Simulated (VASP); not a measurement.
# HfS2 in VASP: single point with PBEsol

Aim: the single point of HfS2 with PBEsol.

Program: VASP 6.6.1. These are calculated values, not measurements. Logs are shortened: lines on timing, memory, paths and dates and some standing lists are left out, and cuts for length are marked.

## (1) The cell of the first run

The cell holds a slab with vacuum, 3 atoms: a = 3.525 Å, b = 3.525 Å, c = 24.720 Å, α = 90.00°, β = 90.00°, γ = 120.00°.

## (2) Single point, PBEsol

INCAR

```
PREC = Accurate
ENCUT = 400
EDIFF = 1E-6
ISMEAR = 0
SIGMA = 0.04
LREAL = F
LASPH = T
NELM = 120
ALGO = Normal
ISIF = 2
LWAVE = F
LCHARG = T
LDIPOL = T
IDIPOL = 3
DIPOL = 0.5 0.5 0.636
GGA = PS
LELF = T
LVHAR = T
LVACPOTAV = T
NBANDS = 18
GGA_COMPAT = F
NELMDL = -8
```

KPOINTS

```
regular mesh
0
Gamma
  12 12 1
```

POSCAR

```
HfS2
1.0
    3.5248774977      0.0000000000      0.0000000000
   -1.7624387488      3.0526334582      0.0000000000
    0.0000000000      0.0000000000     24.7200000000
S Hf
2 1
Direct
    0.3333333333      0.6666666667      0.5758663796
    0.0000000000      0.0000000000      0.6955253138
    0.6666666667      0.3333333333      0.6359544772
```

Potentials or basis: VASP PAW PBE potentials, release 64 (S, Hf_pv).

The run is started by

```
$ cat potpaw_PBE.64/S/POTCAR potpaw_PBE.64/Hf_pv/POTCAR > POTCAR
$ mpirun -np 1 vasp_std > vasp.out
```

OUTCAR:

```text
PREC = Accurate
   ENCUT = 400
   EDIFF = 1E-6
   ISMEAR = 0
   LREAL = F
   LASPH = T
   NELM = 120
   ISIF = 2
   GGA = PS
   NELMDL = -8

 ion  position               nearest neighbor table
   1  0.333  0.667  0.576-   3 2.52   3 2.52   3 2.52
   2  0.000  0.000  0.696-   3 2.51   3 2.51   3 2.51
   3  0.667  0.333  0.636-   2 2.51   2 2.51   2 2.51   1 2.52   1 2.52   1 2.52

  LATTYP: Found a hexagonal cell.
 ALAT       =     3.5248774977
 C/A-ratio  =     7.0130096765

  Lattice vectors:

 A1 = (   3.5248774977,   0.0000000000,   0.0000000000)
 A2 = (  -1.7624387488,   3.0526334582,   0.0000000000)
 A3 = (   0.0000000000,   0.0000000000,  24.7200000000)

Analysis of symmetry for initial positions (statically):
=====================================================================
 Subroutine PRICEL returns:
 Original cell was already a primitive cell.

 Routine SETGRP: Setting up the symmetry group for a
 hexagonal supercell.

 Subroutine GETGRP returns: Found  6 space group operations
 (whereof  6 operations were pure point group operations)
 out of a pool of 24 trial point group operations.

The static configuration has the point symmetry C_3v.

Analysis of symmetry for dynamics (positions and initial velocities):
=====================================================================
 Subroutine PRICEL returns:
 Original cell was already a primitive cell.

 Routine SETGRP: Setting up the symmetry group for a
 hexagonal supercell.

 Subroutine GETGRP returns: Found  6 space group operations
 (whereof  6 operations were pure point group operations)
 out of a pool of 24 trial point group operations.

The dynamic configuration has the point symmetry C_3v.

 Subroutine INISYM returns: Found  6 space group operations
 (whereof  6 operations are pure point group operations),
 and found     1 'primitive' translations

----------------------------------------------------------------------------------------

                                     Primitive cell

  volume of cell :     265.9911

  direct lattice vectors                    reciprocal lattice vectors
     3.524877498  0.000000000  0.000000000     0.283697802  0.163793003  0.000000000
    -1.762438749  3.052633458  0.000000000     0.000000000  0.327586005  0.000000000
     0.000000000  0.000000000 24.720000000     0.000000000  0.000000000  0.040453074

  length of vectors
     3.524877498  3.524877498 24.720000000     0.327586005  0.327586005  0.040453074

  position of ions in fractional coordinates (direct lattice)
     0.333333333  0.666666667  0.575866380
     0.000000000  0.000000000  0.695525314
     0.666666667  0.333333333  0.635954477

  ion indices of the primitive-cell ions
   primitive index   ion index
                 1           1
                 2           2
                 3           3

----------------------------------------------------------------------------------------

 KPOINTS: regular mesh

Automatic generation of k-mesh.
 Grid dimensions read from file:
 generate k-points for:   12   12    1

 Generating k-lattice:

  Cartesian coordinates                     Fractional coordinates (reciprocal lattice)
     0.023641484  0.013649417  0.000000000     0.083333333  0.000000000  0.000000000
     0.000000000  0.027298834  0.000000000     0.000000000  0.083333333  0.000000000
     0.000000000  0.000000000  0.040453074     0.000000000  0.000000000  1.000000000

  Length of vectors
     0.027298834  0.027298834  0.040453074

  Shift w.r.t. Gamma in fractional coordinates (k-lattice)
     0.000000000  0.000000000  0.000000000

 Subroutine IBZKPT returns following result:
 ===========================================

 Found     19 irreducible k-points:

 Following reciprocal coordinates:
            Coordinates               Weight
  0.000000  0.000000  0.000000      1.000000
  0.083333  0.000000  0.000000      6.000000
  0.166667  0.000000  0.000000      6.000000
  0.250000  0.000000  0.000000      6.000000
  0.333333  0.000000  0.000000      6.000000
  0.416667  0.000000  0.000000      6.000000
[... 11 lines left out ...]
  0.333333  0.250000  0.000000     12.000000
  0.333333  0.333333  0.000000      2.000000
   k-points           NKPTS =     19   k-points in BZ     NKDIM =     19   number of bands    NBANDS=     18
   number of dos      NEDOS =    301   number of ions     NIONS =      3
   total plane-waves  NPLWV =  93312
   dimension x,y,z NGX =    24 NGY =   24 NGZ =  162
   dimension x,y,z NGXF=    48 NGYF=   48 NGZF=  324
   ions per type =               2   1
   NGX,Y,Z   is equivalent  to a cutoff of  11.32, 11.32, 10.89 a.u.
   NGXF,Y,Z  is equivalent  to a cutoff of  22.64, 22.64, 21.79 a.u.
 SYSTEM =  unknown system
   PREC   = accura    normal or accurate (medium, high low for compatibility)
   ISTART =      0    job   : 0-new  1-cont  2-samecut
   ICHARG =      2    charge: 1-file 2-atom 10-const
   ISPIN  =      1    spin polarized calculation?
   LNONCOLLINEAR =      F non collinear calculations
   LSORBIT =      F    spin-orbit coupling
   LASPH  =      T    aspherical Exc in radial PAW
   ENCUT  =  400.0 eV  29.40 Ry    5.42 a.u.   5.75  5.75 40.31*2*pi/ulx,y,z
   NELM   =    120;   NELMIN=  2; NELMDL= -8     # of ELM steps
   EDIFF  = 0.1E-05   stopping-criterion for ELM
   LREAL  =      F    real-space projection
   EDIFFG = 0.1E-04   stopping-criterion for IOM
   NSW    =      0    number of steps for IOM
   IBRION =     -1    ionic relax: 0-MD 1-quasi-New 2-CG
   NFREE  =      0    steps in history (QN), initial steepest desc. (CG)
   ISIF   =      2    stress and relaxation
   ISYM   =      2    0-nonsym 1-usesym 2-fastsym
   POTIM  = 0.5000    time-step for ionic-motion
   TEBEG  =    0.0;   TEEND  =   0.0 temperature during run
   PSTRESS=    0.0 pullay stress
   NELECT =      22.0000    total number of electrons
   NUPDOWN=      -1.0000    fix difference up-down
   EMIN   =  10.00;   EMAX   =-10.00  energy-range for DOS
   EFERMI =   0.00;   METHOD = LEGACY
   ISMEAR =     0;   SIGMA  =   0.04  broadening in eV -4-tet -1-fermi 0-gaus
   EFERMI_NEDOS =   21; number of points for ismear=-14 and -15
   IALGO  =     38    algorithm
   IMIX   =      4    mixing-type and parameters
     AMIX     =   0.40;   BMIX     =  1.00
     AMIX_MAG =   1.60;   BMIX_MAG =  1.00
  volume/ion in A,a.u.               =      88.66       598.33
  Fermi-wavevector in a.u.,A,eV,Ry     =   0.713280  1.347904  6.922212  0.508768
  Thomas-Fermi vector in A             =   1.800876
   LORBIT       =      0    0 simple, 1 ext, 2 COOP (PROOUT), +10 PAW based schemes
   GGA     = PS    functional components
   LHFCALC =     F    Hartree Fock is set to
   AEXX    =    0.0000 exact exchange contribution
   IVDW    =     0    specifies the selected vdW correction
   LEPSILON=     F    determine dielectric tensor
   LRPA    =     F    only Hartree local field effects (RPA)
 non-spin polarized calculation
 Gauss-broadening in eV      SIGMA  =   0.04
  energy-cutoff  :      400.00
  volume of cell :      265.99
 maximum number of plane-waves:      4856
 NGX is ok and might be reduce to    24
   NGX = 11   NGY = 11   NGZ = 81

 number of electron      21.9999994 magnetization

 dipolmoment           0.000000      0.000000     -0.002512 electrons x Angstroem

 Free energy of the ion-electron system (eV)
  ---------------------------------------------------
  ext. energy  EPLUGINS =         0.00000000
  ---------------------------------------------------
  free energy    TOTEN  =       -24.00379711 eV

  energy without entropy =      -24.00379711  energy(sigma->0) =      -24.00379711

 E-fermi :  -3.5819     XC(G=0):  -2.7779

 val. band max:       -3.7719440300   @ k =   0.0000   0.0000   0.0000
 cond. band min:      -2.9299380784   @ k =   0.5000   0.0000   0.0000
 fundamental gap:      0.8420059516
 Fermi energy:        -3.5818644861

 k-point     1 :       0.0000    0.0000    0.0000
  band No.  band energies     occupation
      1     -34.3457      2.00000
      2     -34.2102      2.00000
      3     -34.2102      2.00000
      4     -16.9787      2.00000
      5     -15.5210      2.00000
      6      -8.3434      2.00000
[... 10 lines left out ...]
     17       1.8773      0.00000
     18       2.0223      0.00000

 k-point     2 :       0.0833    0.0000    0.0000
  band No.  band energies     occupation
      1     -34.3421      2.00000
      2     -34.2285      2.00000
      3     -34.2142      2.00000
      4     -16.8875      2.00000
      5     -15.5217      2.00000
      6      -8.2400      2.00000
[... 10 lines left out ...]
     17       1.8420      0.00000
     18       2.2019      0.00000

 k-point     3 :       0.1667    0.0000    0.0000
  band No.  band energies     occupation
      1     -34.3322      2.00000
      2     -34.2782      2.00000
      3     -34.2254      2.00000
      4     -16.6310      2.00000
      5     -15.5225      2.00000
      6      -7.9576      2.00000
[... 10 lines left out ...]
     17       2.3503      0.00000
     18       2.6335      0.00000

 k-point     4 :       0.2500    0.0000    0.0000
  band No.  band energies     occupation
      1     -34.3460      2.00000
      2     -34.3178      2.00000
      3     -34.2405      2.00000
      4     -16.2653      2.00000
      5     -15.5129      2.00000
      6      -7.7261      2.00000
[... 270 lines left out ...]
      4     -15.4791      2.00000
      5     -15.4273      2.00000
      6      -8.0848      2.00000
[... 10 lines left out ...]
     17       4.0531      0.00000
     18       4.3585      0.00000

 k-point    18 :       0.3333    0.2500    0.0000
  band No.  band energies     occupation
      1     -34.4277      2.00000
      2     -34.3506      2.00000
      3     -34.2860      2.00000
      4     -15.4495      2.00000
      5     -15.2749      2.00000
      6      -8.1814      2.00000
[... 10 lines left out ...]
     17       4.0746      0.00000
     18       4.5182      0.00000

 k-point    19 :       0.3333    0.3333    0.0000
  band No.  band energies     occupation
      1     -34.3951      2.00000
      2     -34.3942      2.00000
      3     -34.2843      2.00000
      4     -15.3556      2.00000
      5     -15.3049      2.00000
      6      -7.8010      2.00000
[... 10 lines left out ...]
     17       4.0923      0.00000
     18       5.3640      0.00000

------------------------ aborting loop because EDIFF is reached ----------------------------------------

  FORCE on cell =-STRESS in cart. coord.  units (eV):
  Direction    XX          YY          ZZ          XY          YZ          ZX
  --------------------------------------------------------------------------------------
  -------------------------------------------------------------------------------------
  Total        1.2420979      1.2420979     -0.1959156      0.0000000      0.0000000      0.0000000
  in kB        7.4816821      7.4816821     -1.1800826      0.0000000      0.0000000      0.0000000
  external PRESSURE =       4.5944272 kB  Pullay stress =       0.0000000 kB

 VOLUME and BASIS-vectors are now :
 -----------------------------------------------------------------------------
  energy-cutoff  :      400.00
  volume of cell :      265.99
      direct lattice vectors                 reciprocal lattice vectors
     3.524877498  0.000000000  0.000000000     0.283697802  0.163793003  0.000000000
    -1.762438749  3.052633458  0.000000000     0.000000000  0.327586005  0.000000000
     0.000000000  0.000000000 24.720000000     0.000000000  0.000000000  0.040453074

 POSITION                                       TOTAL-FORCE (eV/Angst)
 -----------------------------------------------------------------------------------
     -0.00000      2.03509     14.23542         0.000000      0.000000      0.119919
      0.00000      0.00000     17.19339         0.000000      0.000000      0.004755
      1.76244      1.01754     15.72079        -0.000000     -0.000000     -0.124674
 -----------------------------------------------------------------------------------
    total drift:                                0.000000     -0.000000     -0.000171

  FREE ENERGIE OF THE ION-ELECTRON SYSTEM (eV)
  ---------------------------------------------------
  free  energy   TOTEN  =       -24.0037971059 eV

  energy  without entropy=      -24.0037971059  energy(sigma->0) =      -24.00379711

 vacuum level on the upper side and lower side of the slab         2.330         2.372
```

It used 130 s of CPU time on 1 thread of Intel Xeon 8481C, with other jobs on the host.

What came out:

```
Free energy            : -24.0038 eV
Largest force          : 0.125 eV/Å
Band gap on the k mesh : 0.84 eV (least direct gap 1.92 eV)
```

Forces on the atoms (eV/Å):
```
S    0.000  0.000  0.120
S    0.000  0.000  0.005
Hf   0.000  0.000 -0.125
```

Levels at points of the mesh, in eV from the valence-band top:
| k point | band 9 | band 10 | band 11 | band 12 | band 13 | band 14 |
| --- | --- | --- | --- | --- | --- | --- |
| (0.00, 0.00, 0.00) | -1.25 | 0.00 | 0.00 | 1.95 | 1.95 | 2.48 |
| (0.50, 0.00, 0.00) | -2.58 | -1.57 | -1.07 | 0.84 | 4.34 | 4.56 |

Caveat: the PAW data sets were made with another functional, which shifts forces and pressure a little; spin-orbit coupling is left out, which moves the levels of the heavy elements.
